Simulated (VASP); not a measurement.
# Li3LaTe (I4mm) in VASP: notebook

The runs below take Li3LaTe through single point, with PBE.

Program: VASP 6.6.1. These are calculated values, not measurements. Logs are shortened: lines on timing, memory, paths and dates and some standing lists are left out, and cuts for length are marked.

### 1 The cell of the first run

Symmetry: I4mm, No. 107, tetragonal system. The conventional cell has a = 4.391 Å, b = 4.391 Å, c = 10.235 Å, α = 90.00°, β = 90.00°, γ = 90.00°. Li (site symmetry 4mm) has 1 Te at 2.45 Å and 4 Li at 2.68 Å and 4 La at 3.22 Å within 3.3 Å. Within 3.3 Å of Li (site symmetry 2mm) lie 2 Te at 2.47 Å and 6 Li at 2.68 to 3.10 Å and 2 La at 3.26 Å. La (site symmetry 4mm) has 13 Li at 3.22 to 4.25 Å and 5 Te at 3.48 to 3.54 Å and 4 La at 4.39 Å within 4.4 Å. Te (site symmetry 4mm) has 5 Li at 2.45 to 2.47 Å within 3.2 Å.

The cell was generated, and may not be a known phase.

### 2 Single point, PBE

Contents of INCAR:

```
SYSTEM = Li3LaTe
PREC = Accurate
ENCUT = 750
EDIFF = 1E-6
ISMEAR = 0
SIGMA = 0.1
LREAL = .False.
LASPH = .True.
NELM = 200
ALGO = Normal
ISIF = 2
LWAVE = .False.
LCHARG = .True.
GGA = PE
LELF = .True.
LVHAR = .True.
NBANDS = 21
GGA_COMPAT = .False.
LMAXMIX = 6
```

Contents of KPOINTS:

```
regular mesh
0
Gamma
  6 6 6
  0 0 0
```

Contents of POSCAR:

```
Li3LaTe
1.0
   -2.1955424900      2.1955424900      5.1175176100
    2.1955424900     -2.1955424900      5.1175176100
    2.1955424900      2.1955424900     -5.1175176100
Li La Te
3 1 1
Direct
    0.4141536400      0.4141536400      0.0000000000
    0.2635175400      0.7635175400      0.5000000000
    0.7635175400      0.2635175400      0.5000000000
    0.9991042600      0.9991042600      0.0000000000
    0.6537089900      0.6537089900      0.0000000000
```

Potentials or basis: VASP PAW PBE potentials, release 64 (Li_sv, La, Te).

On the command line:

```
cat potpaw_PBE.64/Li_sv/POTCAR potpaw_PBE.64/La/POTCAR potpaw_PBE.64/Te/POTCAR > POTCAR
mpirun -np 1 vasp_std > vasp.out
```

OUTCAR:

```text
SYSTEM = Li3LaTe
   PREC = Accurate
   ENCUT = 750
   EDIFF = 1E-6
   ISMEAR = 0
   LREAL = .False.
   LASPH = .True.
   NELM = 200
   ISIF = 2
   GGA = PE

 ion  position               nearest neighbor table
   1  0.414  0.414  0.000-   5 2.45
   2  0.264  0.764  0.500-   5 2.47   5 2.47
   3  0.764  0.264  0.500-   5 2.47   5 2.47
   4  0.999  0.999  0.000-   5 3.48   5 3.48   5 3.48   5 3.48   5 3.54
   5  0.654  0.654  0.000-   1 2.45   2 2.47   3 2.47   3 2.47   2 2.47   4 3.48   4 3.48   4 3.48
                             4 3.48   4 3.54

  LATTYP: Found a body centered tetragonal cell.
 ALAT       =     4.3910849800
 C/A-ratio  =     2.3308670332

  Lattice vectors:

 A1 = (  -2.1955424900,   2.1955424900,   5.1175176100)
 A2 = (   2.1955424900,  -2.1955424900,   5.1175176100)
 A3 = (   2.1955424900,   2.1955424900,  -5.1175176100)

Analysis of symmetry for initial positions (statically):
=====================================================================
 Subroutine PRICEL returns:
 Original cell was already a primitive cell.

 Routine SETGRP: Setting up the symmetry group for a
 body centered tetragonal supercell.

 Subroutine GETGRP returns: Found  8 space group operations
 (whereof  8 operations were pure point group operations)
 out of a pool of 16 trial point group operations.

The static configuration has the point symmetry C_4v.

Analysis of symmetry for dynamics (positions and initial velocities):
=====================================================================
 Subroutine PRICEL returns:
 Original cell was already a primitive cell.

 Routine SETGRP: Setting up the symmetry group for a
 body centered tetragonal supercell.

 Subroutine GETGRP returns: Found  8 space group operations
 (whereof  8 operations were pure point group operations)
 out of a pool of 16 trial point group operations.

The dynamic configuration has the point symmetry C_4v.

 Subroutine INISYM returns: Found  8 space group operations
 (whereof  8 operations are pure point group operations),
 and found     1 'primitive' translations

----------------------------------------------------------------------------------------

                                     Primitive cell

  volume of cell :      98.6741

  direct lattice vectors                    reciprocal lattice vectors
    -2.195542490  2.195542490  5.117517610     0.000000000  0.227734149  0.097703621
     2.195542490 -2.195542490  5.117517610     0.227734149  0.000000000  0.097703621
     2.195542490  2.195542490 -5.117517610     0.227734149  0.227734149  0.000000000

  length of vectors
[... 92 lines left out ...]
   IBRION =     -1    ionic relax: 0-MD 1-quasi-New 2-CG
   NFREE  =      0    steps in history (QN), initial steepest desc. (CG)
   ISIF   =      2    stress and relaxation
   ISYM   =      2    0-nonsym 1-usesym 2-fastsym
   POTIM  = 0.5000    time-step for ionic-motion
   TEBEG  =    0.0;   TEEND  =   0.0 temperature during run
   PSTRESS=    0.0 pullay stress
   NELECT =      26.0000    total number of electrons
   NUPDOWN=      -1.0000    fix difference up-down
   EMIN   =  10.00;   EMAX   =-10.00  energy-range for DOS
   EFERMI =   0.00;   METHOD = LEGACY
   ISMEAR =     0;   SIGMA  =   0.10  broadening in eV -4-tet -1-fermi 0-gaus
   EFERMI_NEDOS =   21; number of points for ismear=-14 and -15
   IALGO  =     38    algorithm
   IMIX   =      4    mixing-type and parameters
     AMIX     =   0.40;   BMIX     =  1.00
     AMIX_MAG =   1.60;   BMIX_MAG =  1.00
  volume/ion in A,a.u.               =      19.73       133.18
  Fermi-wavevector in a.u.,A,eV,Ry     =   1.049538  1.983340 14.987233  1.101531
  Thomas-Fermi vector in A             =   2.184505
   LORBIT       =      0    0 simple, 1 ext, 2 COOP (PROOUT), +10 PAW based schemes
   GGA     = PE    functional components
   LHFCALC =     F    Hartree Fock is set to
   AEXX    =    0.0000 exact exchange contribution
   IVDW    =     0    specifies the selected vdW correction
   LEPSILON=     F    determine dielectric tensor
   LRPA    =     F    only Hartree local field effects (RPA)
 non-spin polarized calculation
 Gauss-broadening in eV      SIGMA  =   0.10
  energy-cutoff  :      750.00
  volume of cell :       98.67
 maximum number of plane-waves:      4634
 NGX is ok and might be reduce to    54
   NGX = 27   NGY = 27   NGZ = 27

 number of electron      26.0000000 magnetization

 Free energy of the ion-electron system (eV)
  ---------------------------------------------------
  ext. energy  EPLUGINS =         0.00000000
  ---------------------------------------------------
  free energy    TOTEN  =       -15.61624170 eV

  energy without entropy =      -15.59724105  energy(sigma->0) =      -15.60674138

 E-fermi :   6.5945     XC(G=0):  -9.3400

 val. band max:        6.5905000107   @ k =   0.5000  -0.0000   0.0000
 cond. band min:       6.5992075876   @ k =   0.3333   0.1667   0.1667
 fundamental gap:      0.0087075769
 Fermi energy:         6.5944771482

 k-point     1 :       0.0000    0.0000    0.0000
  band No.  band energies     occupation
      1     -39.5779      2.00000
      2     -39.5630      2.00000
      3     -39.3389      2.00000
      4     -26.4855      2.00000
      5     -10.2885      2.00000
      6     -10.1038      2.00000
[... 565 lines left out ...]
     20       8.2315      0.00000
     21       8.3837      0.00000

 [... further k-points ...]

------------------------ aborting loop because EDIFF is reached ----------------------------------------

  FORCE on cell =-STRESS in cart. coord.  units (eV):
  Direction    XX          YY          ZZ          XY          YZ          ZX
  --------------------------------------------------------------------------------------
  -------------------------------------------------------------------------------------
  Total        4.3332976      4.3332976      5.7727797      0.0000000      0.0000000      0.0000000
  in kB       70.3600390     70.3600390     93.7330046      0.0000000      0.0000000      0.0000000
  external PRESSURE =      78.1510275 kB  Pullay stress =       0.0000000 kB

 VOLUME and BASIS-vectors are now :
 -----------------------------------------------------------------------------
  energy-cutoff  :      750.00
  volume of cell :       98.67
      direct lattice vectors                 reciprocal lattice vectors
    -2.195542490  2.195542490  5.117517610     0.000000000  0.227734149  0.097703621
     2.195542490 -2.195542490  5.117517610     0.227734149  0.000000000  0.097703621
     2.195542490  2.195542490 -5.117517610     0.227734149  0.227734149  0.000000000

 POSITION                                       TOTAL-FORCE (eV/Angst)
 -----------------------------------------------------------------------------------
      0.00000      0.00000      4.23888         0.000000      0.000000     -0.583136
      2.19554      0.00000      2.69711        -0.000000      0.000000      0.294979
      0.00000      2.19554      2.69711         0.000000     -0.000000      0.294979
      0.00000      0.00000     10.22587        -0.000000     -0.000000      0.767406
      0.00000      0.00000      6.69073        -0.000000     -0.000000     -0.774228
 -----------------------------------------------------------------------------------
    total drift:                               -0.000001     -0.000001     -0.000883

  FREE ENERGIE OF THE ION-ELECTRON SYSTEM (eV)
  ---------------------------------------------------
  free  energy   TOTEN  =       -15.6162417038 eV

  energy  without entropy=      -15.5972410488  energy(sigma->0) =      -15.60674138
```

stdout:

```text
POSCAR found type information on POSCAR LiLaTe
 POSCAR found :  3 types and       5 ions
 scaLAPACK will be used
 LDA part: xc-table for (Slater+PW92), standard interpolation
 POSCAR, INCAR and KPOINTS ok, starting setup
 FFT: planning ... GRIDC
 FFT: planning ... GRID_SOFT
 FFT: planning ... GRID
 WAVECAR not read
 entering main loop
```

Wall time 5 min (1 thread of Intel Xeon 8259CL, shared host); peak memory 0.47 GiB.

Results:

| Quantity | Value |
| --- | --- |
| Free energy | -15.6162 eV |
| Pressure | 7.8 GPa |
| Largest force | 0.774 eV/Å |
| Band gap on the k mesh | zero (bands 13 and 14 overlap by 0.30 eV) |

Forces in eV/Å, atoms in the order of the input:
```
Li   0.000  0.000 -0.583
Li   0.000  0.000  0.295
Li   0.000  0.000  0.295
La   0.000  0.000  0.767
Te   0.000  0.000 -0.774
```

Stress tensor (GPa, compression positive):
```
7.04 0.00 0.00
0.00 7.04 0.00
0.00 0.00 9.37
```

Levels at points of the mesh, in eV from the Fermi level:
| k point | band 10 | band 11 | band 12 | band 13 | band 14 | band 15 | band 16 | band 17 |
| --- | --- | --- | --- | --- | --- | --- | --- | --- |
| (0.00, 0.00, 0.00) | -3.57 | -3.57 | -1.58 | -0.74 | 1.03 | 1.03 | 1.37 | 1.60 |
| (0.50, 0.00, 0.00) | -3.91 | -3.42 | -1.44 | 0.00 | 0.87 | 0.89 | 1.22 | 1.39 |
| (0.50, 0.50, 0.00) | -4.32 | -4.27 | -1.37 | -0.23 | -0.09 | 1.44 | 1.51 | 1.56 |
| (0.50, 0.50, 0.50) | -3.36 | -3.36 | -0.67 | -0.01 | 0.81 | 1.33 | 1.33 | 1.36 |

Caveat: the cell stands under pressure; spin-orbit coupling is left out, which moves the levels of the heavy elements.

### 3 Single point, PBE

This run uses another cell than the first one, of 24.45 Å³/atom.

Contents of INCAR:

```
ALGO = Normal
EDIFF = 1E-6
ENCUT = 750
GGA = PE
GGA_COMPAT = False
ISIF = 2
ISMEAR = 0
LASPH = True
LCHARG = False
LMAXMIX = 6
LREAL = False
LWAVE = False
NBANDS = 21
NELM = 200
PREC = Accurate
SIGMA = 0.1
```

Contents of KPOINTS:

```
k-points
0
Gamma
  6 6 6
```

Contents of POSCAR:

```
Li3LaTe
1.0
   -2.1869219019      2.1869219019      6.3900403842
    2.1869219019     -2.1869219019      6.3900403842
    2.1869219019      2.1869219019     -6.3900403842
Li La Te
3 1 1
Direct
    0.4079063809      0.4079063809      0.0000000000
    0.2664767491      0.7664767491      0.5000000000
    0.7664767491      0.2664767491      0.5000000000
    1.0318201869      1.0318201869      0.0000000000
    0.6213219040      0.6213219040      0.0000000000
```

Potentials or basis: VASP PAW PBE potentials, release 64 (Li_sv, La, Te).

On the command line:

```
cat potpaw_PBE.64/Li_sv/POTCAR potpaw_PBE.64/La/POTCAR potpaw_PBE.64/Te/POTCAR > POTCAR
mpirun -np 1 vasp_std > vasp.out
```

Run time: 8.6 min. Hardware: 1 thread of Intel Xeon 8259CL, shared host; peak memory 0.64 GiB.

Results (log left out):

| Quantity | Value |
| --- | --- |
| Free energy | -16.6237 eV |
| Pressure | -0.1 GPa |
| Largest force | 0.028 eV/Å |
| Band gap on the k mesh | zero (bands 13 and 14 overlap by 0.13 eV) |

Forces on the atoms (eV/Å):
```
Li   0.000  0.000  0.028
Li   0.000  0.000  0.004
Li   0.000  0.000  0.004
La   0.000  0.000 -0.013
Te   0.000  0.000 -0.022
```

Stress tensor (GPa, compression positive):
```
-0.21  0.00  0.00
 0.00 -0.21  0.00
 0.00  0.00  0.09
```

Levels at points of the mesh, in eV from the Fermi level:
| k point | band 9 | band 10 | band 11 | band 12 | band 13 | band 14 | band 15 | band 16 | band 17 | band 18 |
| --- | --- | --- | --- | --- | --- | --- | --- | --- | --- | --- |
| (0.00, 0.00, 0.00) | -4.27 | -2.68 | -2.68 | -2.06 | -0.82 | 1.04 | 1.04 | 1.17 | 1.27 | 1.29 |
| (0.50, 0.00, 0.00) | -4.79 | -3.67 | -3.17 | -1.19 | -0.21 | 0.15 | 1.11 | 1.20 | 1.27 | 1.32 |
| (0.50, 0.50, 0.00) | -4.05 | -4.04 | -3.81 | -0.72 | -0.14 | -0.08 | 1.09 | 1.15 | 1.21 | 1.33 |
| (0.50, 0.50, 0.50) | -4.48 | -2.67 | -2.67 | -0.98 | -0.80 | 0.55 | 1.16 | 1.20 | 1.20 | 1.27 |

Caveat: spin-orbit coupling is left out, which moves the levels of the heavy elements.

### 4 Single point, PBE

This run uses another cell than the first one, of 24.46 Å³/atom.

Contents of INCAR:

```
SYSTEM = Li3LaTe
PREC = Accurate
ENCUT = 750
EDIFF = 1E-6
ISMEAR = 0
SIGMA = 0.1
LREAL = .False.
LASPH = .True.
NELM = 200
ALGO = Normal
ISIF = 2
LWAVE = .False.
LCHARG = .True.
GGA = PE
LELF = .True.
LVHAR = .True.
NBANDS = 21
GGA_COMPAT = .False.
LMAXMIX = 6
```

Contents of KPOINTS:

```
Automatic mesh
0
Gamma
  12 12 12
  0 0 0
```

Contents of POSCAR:

```
Li3LaTe
1.0
   -2.1832746991      2.1832746991      6.4149608390
    2.1832746991     -2.1832746991      6.4149608390
    2.1832746991      2.1832746991     -6.4149608390
Li La Te
3 1 1
Direct
    0.4089003666      0.4089003666      0.0000000000
    0.2666922644      0.7666922644      0.5000000000
    0.7666922644      0.2666922644      0.5000000000
    0.0307708906      0.0307708906      0.0000000000
    0.6209461840      0.6209461840      0.0000000000
```

On the command line:

```
cat potpaw_PBE.64/Li_sv/POTCAR potpaw_PBE.64/La/POTCAR potpaw_PBE.64/Te/POTCAR > POTCAR
mpirun -np 1 vasp_std > vasp.out
```

It took 50 min on 1 thread of Intel Xeon 8259CL, shared host; peak memory 1.2 GiB.

It converged, with:

- Free energy: -16.6268 eV
- Pressure: -0.1 GPa
- Largest force: 0.005 eV/Å
- Band gap on the k mesh: zero (bands 13 and 14 overlap by 0.25 eV)

Forces in eV/Å, atoms in the order of the input:
```
Li   0.000  0.000 -0.002
Li   0.000  0.000 -0.001
Li   0.000  0.000 -0.001
La   0.000  0.000  0.005
Te   0.000  0.000 -0.002
```

Levels at points of the mesh, in eV from the Fermi level:
```tsv
k point	band 11	band 12	band 13	band 14	band 15	band 16
(0.00, 0.00, 0.00)	-2.70	-2.08	-0.84	1.02	1.02	1.14
(0.50, 0.00, 0.00)	-3.17	-1.22	-0.23	0.11	1.09	1.18
(0.50, 0.50, 0.00)	-3.84	-0.73	-0.14	-0.10	1.06	1.12
(0.50, 0.50, 0.50)	-2.68	-1.03	-0.82	0.53	1.13	1.18
```

Caveat: spin-orbit coupling is left out, which moves the levels of the heavy elements.

### 5 Overview

```csv
cell,k mesh,gap on the mesh (eV),pressure (GPa),largest force (eV/Å)
"a = 5.986 Å, angles 137.0, 137.0, 62.5°, 5 atoms, atomic positions A",6 × 6 × 6,none,7.8,0.77
"a = 7.099 Å, angles 144.1, 144.1, 51.7°, 5 atoms, atomic positions B",6 × 6 × 6,none,-0.1,0.03
"a = 7.119 Å, angles 144.3, 144.3, 51.4°, 5 atoms, atomic positions C",12 × 12 × 12,none,-0.1,0.01
```

Alike in all rows: task single point; level PBE; potentials or basis VASP PAW PBE potentials, release 64 (Li_sv, La, Te); no spin polarisation; cutoff (eV) 750; smearing gaussian 0.1 eV.

Caveats: spin-orbit coupling is left out, which moves the levels of the heavy elements; the cell stands under pressure (at least some runs).

Total energies depend on the potentials used, so only differences within one code and one set of settings carry meaning.

The gap in the log of VASP goes by the Fermi energy; the results here count the filled bands.